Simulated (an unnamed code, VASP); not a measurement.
One calculation of Au, two programs

```
Au
1.0
     0.00000    2.00750    2.00750
     2.00750    0.00000    2.00750
     2.00750    2.00750    0.00000
Au
1
Cartesian
  0.0000 0.0000 0.0000
```

Alike in both runs: task single point; functional HSE06; k mesh 6 × 6 × 6; occupations fermi-dirac, width 0.05 eV; no spin polarisation.

```csv
,VASP,unnamed code
version,VASP 6.6.1,unnamed code
potentials or method,"VASP PAW PBE potentials, release 64 (Au)",unnamed-code PAW
plane-wave cutoff (eV),520,420
valence electrons in the cell,11,19
```

```csv
,VASP,unnamed code,unnamed code less VASP
gap on the k mesh at the Fermi level (eV),none,none,-
pressure (GPa),17.2,17.2,+0.02
```

A gap of «none» marks a metal or a gap that the smearing closes. With one functional, cell and mesh, what is left measures potentials, basis and numerics. VASP's potentials hold 11 valence electrons a cell and the unnamed code's 19, so a difference there can come from the potentials and not from the codes.

The k mesh is coarse, so the values compare programs but aren't converged. Spin-orbit coupling is off throughout.

Run times:

|  | VASP | unnamed code |
| --- | --- | --- |
| wall time | not given | 7.5 s |
| run on | 1 core | 2 threads |
| processor | Intel Xeon 6975P-C (Granite Rapids) | AMD EPYC 7R43 (Zen 3) |
| launch command | `mpirun -np 1 vasp_std > vasp.out` | `dft run input.yaml --threads 2 --pin off --max-ram 5632MiB --backend cpu --events-out ev --progress --plain --runs-dir out` |

Each run was timed once on a shared host, so it is rough. A run may also have computed things that aren't shown. The unnamed code was a development build. These times show the scale of the cost.
